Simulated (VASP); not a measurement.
Wanted: the native input for a VASP 6.6.1 run.

```
Task                   : single point
Functional             : PBE
Dispersion             : D3(BJ)
Potentials or basis    : VASP PAW PBE potentials, release 64 (O, C, H)
Cutoff                 : 520 eV
k mesh                 : 1 × 1 × 1
Occupations            : fermi-dirac, width 0.02 eV
Spin                   : no spin polarisation
Dipole correction      : no
Further INCAR settings : LREAL = Auto; ALGO = Normal; EDIFF = 1e-07; NBANDS = 86
```

The structure of H2CO lies in POSCAR:

```
H2CO
1.0
    8.2392090000     -0.0335120000      0.0895160000
   -0.0335120000      8.1325130000      0.0971720000
    0.0895160000      0.0971720000      8.1972700000
O C H
10 10 20
Direct
    0.5337192197      0.4530239138      0.4709497614
    0.0320500887      0.7405744633      0.7434509175
    0.4058030080      0.7146391187      0.1089547161
    0.7247612834      0.9499852383      0.2801311050
    0.0976601679      0.1190429078      0.2753343753
    0.5698713642      0.4482706343      0.8225699582
    0.4182784603      0.1184693708      0.9505171209
    0.8585635795      0.4414318736      0.4458252570
    0.9356194059      0.4016234810      0.0066510602
    0.4982256275      0.0811283921      0.5466475335
    0.4345826014      0.4297512587      0.3684809839
   -0.0806135214      0.8362377491      0.7665182805
    0.3035658711      0.7448813815      0.0125095774
    0.6700174053      0.9130019552      0.1528563163
    0.1353454491      0.0294761808      0.3881804744
    0.5024055733      0.5646103928      0.7495498308
    0.2899796889      0.1838332024      0.9580114768
    0.9938587825      0.4150750382      0.4837098285
    0.7945112205      0.3393509272      0.0550552959
    0.6278120175      0.0393900024      0.5948167102
    0.4374683765      0.3184446193      0.3170196517
    0.3537198119      0.5285276331      0.3076607615
   -0.1340610938      0.8296107974      0.8787176307
   -0.0928387637      0.9370752796      0.6649229653
    0.2353817441      0.6366343431     -0.0293187201
    0.2713872123      0.8791701922     -0.0542161261
    0.5406942381      0.9331883346      0.1271300613
    0.7463447963      0.8313795244      0.0700481243
    0.2322946508     -0.0683123896      0.3852555745
    0.0609641816      0.0390042658      0.4871808063
    0.3651270072      0.5971415471      0.7211412888
    0.5786457360      0.6681800031      0.7184066843
    0.2508704560      0.3035348148      1.0199063829
    0.1841729737      0.1212951124      0.9029136631
    1.0816697574      0.5010995934      0.4389120281
    1.0278126534      0.3185793884      0.5721096568
    0.7035074963      0.2455669054      0.0020570990
    0.7397944772      0.4170058003      0.1480560321
    0.7379717938      0.1031261773      0.5490875304
    0.6245376916     -0.0557560404      0.6963552268
```

One way to write it, as run:

INCAR

```
SYSTEM = H2CO
PREC = Accurate ; ENCUT = 520
EDIFF = 1E-7 ; ISMEAR = -1
SIGMA = 0.02 ; LREAL = Auto
LASPH = .TRUE. ; NELM = 60
ALGO = Normal ; ISIF = 2
LWAVE = .FALSE. ; LCHARG = .FALSE.
GGA = PE ; IVDW = 12
NBANDS = 86
```

KPOINTS

```
regular mesh
0
G
  1 1 1
  0 0 0
```

Potentials or basis: VASP PAW PBE potentials, release 64 (O, C, H).

The run is started by

```bash
$ cat potpaw_PBE.64/O/POTCAR potpaw_PBE.64/C/POTCAR potpaw_PBE.64/H/POTCAR > POTCAR
$ mpirun -np 1 vasp_gam > vasp.out
```

Results of the run:

```yaml
Pressure: 1.6 GPa
Largest_force: 5.622 eV/Å
Band_gap_on_the_k_mesh: 2.43 eV
Dispersion_energy_per_atom: -0.040 eV
```

Caveat: the k points lie up to 0.77 Å⁻¹ apart.

Run time: 89 s on 1 thread of Intel(R) Xeon(R) Platinum 8375C CPU @ 2.90GHz (Ice Lake), with other jobs on the host, peak memory 0.52 GiB.
